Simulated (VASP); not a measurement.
# Ga (Fd-3m) in VASP: single point with r2SCAN

Aim: the single point of Ga with r2SCAN.

All numbers are computed with VASP 6.6.1; they aren't measurements. Logs are shortened: lines on timing, memory, paths and dates and some standing lists are left out, and cuts for length are marked.

### Step 1. The cell of the first run

The structure is cubic, space group Fd-3m (No. 227). Conventional cell: a = 5.777 Å, b = 5.777 Å, c = 5.777 Å, α = 90.00°, β = 90.00°, γ = 90.00°. Within 3.3 Å of Ga (site symmetry -43m) lie 4 Ga at 2.50 Å.

This isn't the form of Ga at room conditions, which is orthorhombic.

### Step 2. Single point, r2SCAN, non-collinear spin, zero start, spin-orbit coupling

File POSCAR:

```
Ga
1.0
    0.0000000000      2.8885239788      2.8885239788
    2.8885239788      0.0000000000      2.8885239788
    2.8885239788      2.8885239788      0.0000000000
Ga
2
Direct
    0.1250000000      0.1250000000      0.1250000000
    0.8750000000      0.8750000000      0.8750000000
```

File INCAR.step1:

```
SYSTEM = Ga
PREC = Accurate ; ENCUT = 520
ISMEAR = -1 ; SIGMA = 0.1
LREAL = .FALSE. ; LASPH = .TRUE.
NELM = 150 ; MAGMOM = 0 0 0 0 0 0
LSORBIT = .TRUE. ; GGA_COMPAT = .FALSE.
NBANDS = 38 ; GGA = PE
ALGO = Normal ; EDIFF = 1E-4
LWAVE = .TRUE. ; LCHARG = .FALSE.
```

File INCAR.step2:

```
SYSTEM = Ga
PREC = Accurate ; ENCUT = 520
EDIFF = 1E-6 ; ISMEAR = -1
SIGMA = 0.1 ; LREAL = .FALSE.
LASPH = .TRUE. ; NELM = 150
ALGO = Normal ; ISIF = 2
LWAVE = .FALSE. ; LCHARG = .FALSE.
MAGMOM = 0 0 0 0 0 0 ; LORBIT = 11
LSORBIT = .TRUE. ; GGA_COMPAT = .FALSE.
LORBMOM = .TRUE. ; METAGGA = R2SCAN
LMIXTAU = .TRUE. ; NBANDS = 38
ISTART = 1
```

File KPOINTS:

```
regular mesh
0
G
  9 9 9
  0 0 0
```

Potentials or basis: VASP PAW PBE potentials, release 64 (Ga_d).

Command:

```console
$ cat potpaw_PBE.64/Ga_d/POTCAR > POTCAR
$ cp INCAR.step1 INCAR
$ mpirun -np 1 vasp_ncl > vasp.out
$ cp INCAR.step2 INCAR
$ mpirun -np 1 vasp_ncl > vasp.out
```

OUTCAR:

```text
SYSTEM = Ga
   PREC = Accurate
   ENCUT = 520
   EDIFF = 1E-6
   ISMEAR = -1
   LREAL = .FALSE.
   LASPH = .TRUE.
   NELM = 150
   ISIF = 2
   LORBIT = 11
   LSORBIT = .TRUE.
   METAGGA = R2SCAN
   ISTART = 1

 ion  position               nearest neighbor table
   1  0.125  0.125  0.125-   2 2.50   2 2.50   2 2.50   2 2.50
   2  0.875  0.875  0.875-   1 2.50   1 2.50   1 2.50   1 2.50

  LATTYP: Found a face centered cubic cell.
 ALAT       =     5.7770479576

  Lattice vectors:

 A1 = (   0.0000000000,   2.8885239788,   2.8885239788)
 A2 = (   2.8885239788,   0.0000000000,   2.8885239788)
 A3 = (   2.8885239788,   2.8885239788,   0.0000000000)

Analysis of symmetry for initial positions (statically):
=====================================================================
 Subroutine PRICEL returns:
 Original cell was already a primitive cell.

 Routine SETGRP: Setting up the symmetry group for a
 face centered cubic supercell.

 Subroutine GETGRP returns: Found 48 space group operations
 (whereof 12 operations were pure point group operations)
 out of a pool of 48 trial point group operations.

The static configuration has the point symmetry D_3d.
 The point group associated with its full space group is O_h .

Analysis of symmetry for dynamics (positions and initial velocities):
=====================================================================
 Subroutine PRICEL returns:
 Original cell was already a primitive cell.

 Routine SETGRP: Setting up the symmetry group for a
 face centered cubic supercell.

 Subroutine GETGRP returns: Found 48 space group operations
 (whereof 12 operations were pure point group operations)
 out of a pool of 48 trial point group operations.

The dynamic configuration has the point symmetry D_3d.
 The point group associated with its full space group is O_h .

Analysis of structural, dynamic, and magnetic symmetry:
=====================================================================
 Subroutine PRICEL returns:
 Original cell was already a primitive cell.

 Routine SETGRP: Setting up the symmetry group for a
 face centered cubic supercell.

 Subroutine GETGRP returns: Found 48 space group operations
 (whereof 12 operations were pure point group operations)
 out of a pool of 48 trial point group operations.

The overall configuration has the point symmetry D_3d.
 The point group associated with its full space group is O_h .

 Subroutine INISYM returns: Found 48 space group operations
 (whereof 12 operations are pure point group operations),
 and found     1 'primitive' translations

----------------------------------------------------------------------------------------

                                     Primitive cell

  volume of cell :      48.2012

  direct lattice vectors                    reciprocal lattice vectors
     0.000000000  2.888523979  2.888523979    -0.173098788  0.173098788  0.173098788
     2.888523979  0.000000000  2.888523979     0.173098788 -0.173098788  0.173098788
     2.888523979  2.888523979  0.000000000     0.173098788  0.173098788 -0.173098788

  length of vectors
     4.084989786  4.084989786  4.084989786     0.299815896  0.299815896  0.299815896

  position of ions in fractional coordinates (direct lattice)
     0.125000000  0.125000000  0.125000000
     0.875000000  0.875000000  0.875000000

  ion indices of the primitive-cell ions
   primitive index   ion index
                 1           1
                 2           2

----------------------------------------------------------------------------------------

 KPOINTS: regular mesh

Automatic generation of k-mesh.
 Grid dimensions read from file:
 generate k-points for:    9    9    9

 Generating k-lattice:

  Cartesian coordinates                     Fractional coordinates (reciprocal lattice)
    -0.019233199  0.019233199  0.019233199     0.111111111  0.000000000  0.000000000
     0.019233199 -0.019233199  0.019233199     0.000000000  0.111111111  0.000000000
     0.019233199  0.019233199 -0.019233199     0.000000000  0.000000000  0.111111111

  Length of vectors
     0.033312877  0.033312877  0.033312877

  Shift w.r.t. Gamma in fractional coordinates (k-lattice)
     0.000000000  0.000000000  0.000000000

 Subroutine IBZKPT returns following result:
 ===========================================

 Found     35 irreducible k-points:

 Following reciprocal coordinates:
            Coordinates               Weight
  0.000000  0.000000  0.000000      1.000000
  0.111111  0.000000  0.000000      8.000000
  0.222222  0.000000  0.000000      8.000000
[... 53 lines left out ...]
   EMIN   =  10.00;   EMAX   =-10.00  energy-range for DOS
   EFERMI =   0.00;   METHOD = LEGACY
   ISMEAR =    -1;   SIGMA  =   0.10  broadening in eV -4-tet -1-fermi 0-gaus
   EFERMI_NEDOS =   21; number of points for ismear=-14 and -15
   IALGO  =     38    algorithm
   IMIX   =      4    mixing-type and parameters
     AMIX     =   0.40;   BMIX     =  1.00
     AMIX_MAG =   1.60;   BMIX_MAG =  1.00
  volume/ion in A,a.u.               =      24.10       162.64
  Fermi-wavevector in a.u.,A,eV,Ry     =   1.332641  2.518327 24.163037  1.775933
  Thomas-Fermi vector in A             =   2.461561
   LORBIT       =     11    0 simple, 1 ext, 2 COOP (PROOUT), +10 PAW based schemes
   METAGGA = R2SCAN    functional components
   LHFCALC =     F    Hartree Fock is set to
   AEXX    =    0.0000 exact exchange contribution
   IVDW    =     0    specifies the selected vdW correction
   LEPSILON=     F    determine dielectric tensor
   LRPA    =     F    only Hartree local field effects (RPA)
  energy-cutoff  :      520.00
  volume of cell :       48.20
 maximum number of plane-waves:      2634
   NGX = 15   NGY = 15   NGZ = 15

 number of electron      26.0000018 magnetization       0.0000000      0.0000000      0.0000000

 number of electron      26.0000018 magnetization       0.0000000      0.0000000     -0.0000000

 number of electron      26.0000018 magnetization      -0.0000000     -0.0000000     -0.0000000

 number of electron      26.0000018 magnetization      -0.0000000      0.0000000     -0.0000000

 Free energy of the ion-electron system (eV)
  ---------------------------------------------------
  ext. energy  EPLUGINS =         0.00000000
  ---------------------------------------------------
  free energy    TOTEN  =       -22.28482118 eV

  energy without entropy =      -22.24327244  energy(sigma->0) =      -22.26404681

 E-fermi :   2.7414     XC(G=0): -10.3774

 val. band max:        2.7238714876   @ k =   0.4444   0.3333   0.1111
 cond. band min:       2.7565699905   @ k =   0.3333   0.2222   0.1111
 fundamental gap:      0.0326985029
 Fermi energy:         2.7413857854

 k-point     1 :       0.0000    0.0000    0.0000
  band No.  band energies     occupation
      1     -12.6983      1.00000
      2     -12.6983      1.00000
      3     -12.6983      1.00000
      4     -12.6983      1.00000
      5     -12.6123      1.00000
      6     -12.6123      1.00000
[... 973 lines left out ...]
     37      16.8088      0.00000
     38      16.8088      0.00000

 [... further k-points ...]

------------------------ aborting loop because EDIFF is reached ----------------------------------------

  FORCE on cell =-STRESS in cart. coord.  units (eV):
  Direction    XX          YY          ZZ          XY          YZ          ZX
  --------------------------------------------------------------------------------------
  -------------------------------------------------------------------------------------
  Total        0.0091683      0.0091683      0.0091683     -0.0000000      0.0000000      0.0000000
  in kB        0.3047474      0.3047474      0.3047474     -0.0000000      0.0000000      0.0000000
  external PRESSURE =       0.3047474 kB  Pullay stress =       0.0000000 kB

 VOLUME and BASIS-vectors are now :
 -----------------------------------------------------------------------------
  energy-cutoff  :      520.00
  volume of cell :       48.20
      direct lattice vectors                 reciprocal lattice vectors
     0.000000000  2.888523979  2.888523979    -0.173098788  0.173098788  0.173098788
     2.888523979  0.000000000  2.888523979     0.173098788 -0.173098788  0.173098788
     2.888523979  2.888523979  0.000000000     0.173098788  0.173098788 -0.173098788

 POSITION                                       TOTAL-FORCE (eV/Angst)
 -----------------------------------------------------------------------------------
      0.72213      0.72213      0.72213        -0.000000     -0.000000     -0.000000
      5.05492      5.05492      5.05492         0.000000      0.000000      0.000000
 -----------------------------------------------------------------------------------
    total drift:                               -0.000000      0.000000      0.000000

  FREE ENERGIE OF THE ION-ELECTRON SYSTEM (eV)
  ---------------------------------------------------
  free  energy   TOTEN  =       -22.2848211750 eV

  energy  without entropy=      -22.2432724391  energy(sigma->0) =      -22.26404681

 orbital moment (x)

 # of ion     p       d       tot
 ----------------------------------------
  1         0.000   0.000   0.000
  2         0.000   0.000   0.000
 ----------------------------------------
            0.000   0.000   0.000

 orbital moment (y)

 # of ion     p       d       tot
 ----------------------------------------
  1        -0.000  -0.000  -0.000
  2         0.000  -0.000   0.000
 ----------------------------------------
           -0.000  -0.000  -0.000

 orbital moment (z)

 # of ion     p       d       tot
 ----------------------------------------
  1         0.000   0.000   0.000
  2         0.000   0.000   0.000
 ----------------------------------------
            0.000   0.000   0.000

 Spin-Orbit-Coupling matrix elements

 Ion:    1  E_soc:     -0.0116168
 l=   1
     0.0000000    -0.0011108    -0.0011108
    -0.0011108     0.0000000    -0.0011108
    -0.0011108    -0.0011108     0.0000000
 l=   2
     0.0000000    -0.0001645     0.0000000    -0.0001645    -0.0006609
    -0.0001645     0.0000000    -0.0004957    -0.0001645    -0.0001652
     0.0000000    -0.0004957     0.0000000    -0.0004957     0.0000000
    -0.0001645    -0.0001645    -0.0004957     0.0000000    -0.0001652
    -0.0006609    -0.0001652     0.0000000    -0.0001652     0.0000000
 l=   3
     0.0000000     0.0000000     0.0000000     0.0000000     0.0000000     0.0000000     0.0000000
     0.0000000     0.0000000     0.0000000     0.0000000     0.0000000     0.0000000     0.0000000
     0.0000000     0.0000000     0.0000000     0.0000000     0.0000000     0.0000000     0.0000000
     0.0000000     0.0000000     0.0000000     0.0000000     0.0000000     0.0000000     0.0000000
     0.0000000     0.0000000     0.0000000     0.0000000     0.0000000     0.0000000     0.0000000
     0.0000000     0.0000000     0.0000000     0.0000000     0.0000000     0.0000000     0.0000000
     0.0000000     0.0000000     0.0000000     0.0000000     0.0000000     0.0000000     0.0000000

 Ion:    2  E_soc:     -0.0116168
 l=   1
     0.0000000    -0.0011108    -0.0011108
    -0.0011108     0.0000000    -0.0011108
    -0.0011108    -0.0011108     0.0000000
 l=   2
     0.0000000    -0.0001645     0.0000000    -0.0001645    -0.0006609
    -0.0001645     0.0000000    -0.0004957    -0.0001645    -0.0001652
     0.0000000    -0.0004957     0.0000000    -0.0004957     0.0000000
    -0.0001645    -0.0001645    -0.0004957     0.0000000    -0.0001652
    -0.0006609    -0.0001652     0.0000000    -0.0001652     0.0000000
 l=   3
     0.0000000     0.0000000     0.0000000     0.0000000     0.0000000     0.0000000     0.0000000
     0.0000000     0.0000000     0.0000000     0.0000000     0.0000000     0.0000000     0.0000000
     0.0000000     0.0000000     0.0000000     0.0000000     0.0000000     0.0000000     0.0000000
     0.0000000     0.0000000     0.0000000     0.0000000     0.0000000     0.0000000     0.0000000
     0.0000000     0.0000000     0.0000000     0.0000000     0.0000000     0.0000000     0.0000000
     0.0000000     0.0000000     0.0000000     0.0000000     0.0000000     0.0000000     0.0000000
     0.0000000     0.0000000     0.0000000     0.0000000     0.0000000     0.0000000     0.0000000

 total charge

# of ion       s       p       d       tot
------------------------------------------
    1        0.972   0.702   9.941  11.615
    2        0.972   0.702   9.941  11.615
--------------------------------------------------
tot          1.943   1.405  19.882  23.231

 magnetization (x)

# of ion       s       p       d       tot
------------------------------------------
    1        0.000   0.000  -0.000   0.000
    2        0.000   0.000   0.000   0.000
--------------------------------------------------
tot          0.000   0.000  -0.000   0.000

 magnetization (y)

# of ion       s       p       d       tot
------------------------------------------
    1        0.000  -0.000   0.000  -0.000
    2        0.000  -0.000  -0.000  -0.000
--------------------------------------------------
tot          0.000  -0.000   0.000  -0.000

 magnetization (z)

# of ion       s       p       d       tot
------------------------------------------
    1        0.000   0.000   0.000   0.000
    2       -0.000   0.000   0.000   0.000
--------------------------------------------------
tot         -0.000   0.000   0.000   0.000
```

Run time: 8.9 min. Hardware: 1 thread of Intel Xeon Platinum 8488C (Sapphire Rapids), shared host; peak memory 0.37 GiB.

Results:

```
Free energy                                           : -22.2848 eV
Pressure                                              : 0.0 GPa
Net moment                                            : 0.00 μB per cell
Valence electrons inside the program's atomic spheres : Ga 11.62
```

Moments on the atoms (μB; x, y, z):
```
Ga  0.00 0.00 0.00
Ga  0.00 0.00 0.00
```

Caveat: the PAW data sets were made with another functional, which shifts forces and pressure a little.
